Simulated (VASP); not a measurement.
# Au (Im-3m) in VASP: single point with LDA

Aim: the single point of Au with LDA.

Everything below comes from runs of VASP 6.6.1. Logs are shortened: lines on timing, memory, paths and dates and some standing lists are left out, and cuts for length are marked.

## 1. The cell of the first run

Symmetry: Im-3m, No. 229, cubic system. The conventional cell has a = 3.240 Å, b = 3.240 Å, c = 3.240 Å, α = 90.00°, β = 90.00°, γ = 90.00°. Within 3.7 Å of Au (site symmetry m-3m) lie 14 Au at 2.81 to 3.24 Å.

This isn't the form of Au at room conditions, which is fcc.

## 2. Single point, LDA

File INCAR:

```
SYSTEM = Au
PREC = Accurate
ENCUT = 500
EDIFF = 1E-6
ISMEAR = 0
SIGMA = 0.1
LREAL = .FALSE.
LASPH = .TRUE.
NELM = 120
ALGO = Normal
ISIF = 2
LWAVE = .FALSE.
LCHARG = .FALSE.
GGA = CA
NBANDS = 12
GGA_COMPAT = .FALSE.
```

File KPOINTS:

```
Automatic mesh
0
G
  8 8 8
  0 0 0
```

File POSCAR:

```
Au
1.0
   -1.6198059006      1.6198059006      1.6198059006
    1.6198059006     -1.6198059006      1.6198059006
    1.6198059006      1.6198059006     -1.6198059006
Au
1
Direct
    0.0000000000      0.0000000000      0.0000000000
```

Potentials or basis: VASP PAW LDA potentials, release 64 (Au).

Launch:

```
$ cat potpaw_LDA.64/Au/POTCAR > POTCAR
$ mpirun -np 1 vasp_std > vasp.out
```

OUTCAR:

```text
SYSTEM = Au
   PREC = Accurate
   ENCUT = 500
   EDIFF = 1E-6
   ISMEAR = 0
   LREAL = .FALSE.
   LASPH = .TRUE.
   NELM = 120
   ISIF = 2
   GGA = CA

 ion  position               nearest neighbor table
   1  0.000  0.000  0.000-

  LATTYP: Found a body centered cubic cell.
 ALAT       =     3.2396118012

  Lattice vectors:

 A1 = (  -1.6198059006,   1.6198059006,   1.6198059006)
 A2 = (   1.6198059006,  -1.6198059006,   1.6198059006)
 A3 = (   1.6198059006,   1.6198059006,  -1.6198059006)

Analysis of symmetry for initial positions (statically):
=====================================================================
 Subroutine PRICEL returns:
 Original cell was already a primitive cell.

 Routine SETGRP: Setting up the symmetry group for a
 body centered cubic supercell.

 Subroutine GETGRP returns: Found 48 space group operations
 (whereof 48 operations were pure point group operations)
 out of a pool of 48 trial point group operations.

The static configuration has the point symmetry O_h .

Analysis of symmetry for dynamics (positions and initial velocities):
=====================================================================
 Subroutine PRICEL returns:
 Original cell was already a primitive cell.

 Routine SETGRP: Setting up the symmetry group for a
 body centered cubic supercell.

 Subroutine GETGRP returns: Found 48 space group operations
 (whereof 48 operations were pure point group operations)
 out of a pool of 48 trial point group operations.

The dynamic configuration has the point symmetry O_h .

 Subroutine INISYM returns: Found 48 space group operations
 (whereof 48 operations are pure point group operations),
 and found     1 'primitive' translations

----------------------------------------------------------------------------------------

                                     Primitive cell

  volume of cell :      17.0000

  direct lattice vectors                    reciprocal lattice vectors
    -1.619805901  1.619805901  1.619805901     0.000000000  0.308678960  0.308678960
     1.619805901 -1.619805901  1.619805901     0.308678960  0.000000000  0.308678960
     1.619805901  1.619805901 -1.619805901     0.308678960  0.308678960  0.000000000

  length of vectors
     2.805586118  2.805586118  2.805586118     0.436537971  0.436537971  0.436537971

  position of ions in fractional coordinates (direct lattice)
     0.000000000  0.000000000  0.000000000

  ion indices of the primitive-cell ions
[... 75 lines left out ...]
   LREAL  =      F    real-space projection
   EDIFFG = 0.1E-04   stopping-criterion for IOM
   NSW    =      0    number of steps for IOM
   IBRION =     -1    ionic relax: 0-MD 1-quasi-New 2-CG
   NFREE  =      0    steps in history (QN), initial steepest desc. (CG)
   ISIF   =      2    stress and relaxation
   ISYM   =      2    0-nonsym 1-usesym 2-fastsym
   POTIM  = 0.5000    time-step for ionic-motion
   TEBEG  =    0.0;   TEEND  =   0.0 temperature during run
   PSTRESS=    0.0 pullay stress
   NELECT =      11.0000    total number of electrons
   NUPDOWN=      -1.0000    fix difference up-down
   EMIN   =  10.00;   EMAX   =-10.00  energy-range for DOS
   EFERMI =   0.00;   METHOD = LEGACY
   ISMEAR =     0;   SIGMA  =   0.10  broadening in eV -4-tet -1-fermi 0-gaus
   EFERMI_NEDOS =   21; number of points for ismear=-14 and -15
   IALGO  =     38    algorithm
   IMIX   =      4    mixing-type and parameters
     AMIX     =   0.40;   BMIX     =  1.00
     AMIX_MAG =   1.60;   BMIX_MAG =  1.00
  volume/ion in A,a.u.               =      17.00       114.72
  Fermi-wavevector in a.u.,A,eV,Ry     =   1.415977  2.675808 27.279543  2.004990
  Thomas-Fermi vector in A             =   2.537359
   LORBIT       =      0    0 simple, 1 ext, 2 COOP (PROOUT), +10 PAW based schemes
   GGA     = CA    functional components
   LHFCALC =     F    Hartree Fock is set to
   AEXX    =    0.0000 exact exchange contribution
   IVDW    =     0    specifies the selected vdW correction
   LEPSILON=     F    determine dielectric tensor
   LRPA    =     F    only Hartree local field effects (RPA)
 non-spin polarized calculation
 Gauss-broadening in eV      SIGMA  =   0.10
  energy-cutoff  :      500.00
  volume of cell :       17.00
 maximum number of plane-waves:       456
   NGX = 11   NGY = 11   NGZ = 11

 number of electron      11.0000003 magnetization

 Free energy of the ion-electron system (eV)
  ---------------------------------------------------
  ext. energy  EPLUGINS =         0.00000000
  ---------------------------------------------------
  free energy    TOTEN  =        -4.38417179 eV

  energy without entropy =       -4.37715765  energy(sigma->0) =       -4.38066472

 E-fermi :   9.5344     XC(G=0): -13.0032

 val. band max:        9.1501181691   @ k =  -0.3750   0.3750   0.2500
 cond. band min:       9.5479404422   @ k =   0.3750   0.1250   0.0000
 fundamental gap:      0.3978222731
 Fermi energy:         9.5343802694

 k-point     1 :       0.0000    0.0000    0.0000
  band No.  band energies     occupation
      1      -0.6019      2.00000
      2       4.3972      2.00000
      3       4.3972      2.00000
      4       4.3972      2.00000
      5       6.3757      2.00000
      6       6.3757      2.00000
      7      25.8042      0.00000
      8      25.8042      0.00000
      9      25.8042      0.00000
     10      33.5889      0.00000
     11      33.5889      0.00000
     12      33.5889      0.00000
[... 331 lines left out ...]
 k-point    24 :      -0.3750    0.3750    0.2500
  band No.  band energies     occupation
      1       3.2382      2.00000
      2       3.6828      2.00000
      3       5.0526      2.00000
      4       5.5898      2.00000
      5       7.0004      2.00000
      6       9.1501      2.00000
      7      17.7365      0.00000
      8      20.6026      0.00000
      9      22.9599      0.00000
     10      26.0389      0.00000
     11      32.0141      0.00000
     12      34.5971      0.00000

 [... further k-points ...]
[... 5 lines left out ...]
  --------------------------------------------------------------------------------------
  -------------------------------------------------------------------------------------
  Total       -0.4173441     -0.4173441     -0.4173441      0.0000000     -0.0000000     -0.0000000
  in kB      -39.3328945    -39.3328945    -39.3328945      0.0000000     -0.0000000     -0.0000000
  external PRESSURE =     -39.3328945 kB  Pullay stress =       0.0000000 kB

 VOLUME and BASIS-vectors are now :
 -----------------------------------------------------------------------------
  energy-cutoff  :      500.00
  volume of cell :       17.00
      direct lattice vectors                 reciprocal lattice vectors
    -1.619805901  1.619805901  1.619805901     0.000000000  0.308678960  0.308678960
     1.619805901 -1.619805901  1.619805901     0.308678960  0.000000000  0.308678960
     1.619805901  1.619805901 -1.619805901     0.308678960  0.308678960  0.000000000

 POSITION                                       TOTAL-FORCE (eV/Angst)
 -----------------------------------------------------------------------------------
      0.00000      0.00000      0.00000         0.000000      0.000000      0.000000
 -----------------------------------------------------------------------------------
    total drift:                                0.000000     -0.000000      0.000000

  FREE ENERGIE OF THE ION-ELECTRON SYSTEM (eV)
  ---------------------------------------------------
  free  energy   TOTEN  =        -4.3841717868 eV

  energy  without entropy=       -4.3771576546  energy(sigma->0) =       -4.38066472
```

stdout:

```text
POSCAR found type information on POSCAR Au
 POSCAR found :  1 types and       1 ions
 scaLAPACK will be used
 LDA part: xc-table for (Slater(with rela. corr.)+CA(PZ))
 , standard interpolation
 POSCAR, INCAR and KPOINTS ok, starting setup
 FFT: planning ... GRIDC
 FFT: planning ... GRID_SOFT
 FFT: planning ... GRID
 WAVECAR not read
 entering main loop
```

Wall time 2.8 s (1 thread of Intel Xeon 8481C, shared host); peak memory 0.12 GiB.

What came out:

* Free energy: -4.3842 eV
* Pressure: -3.9 GPa
* Band gap on the k mesh: zero (an odd number of electrons rules out a gap without spin polarisation)

Caveat: the cell stands under tension; spin-orbit coupling is left out, which moves the levels of the heavy elements.

The gap in the log of VASP goes by the Fermi energy; the results here count the filled bands.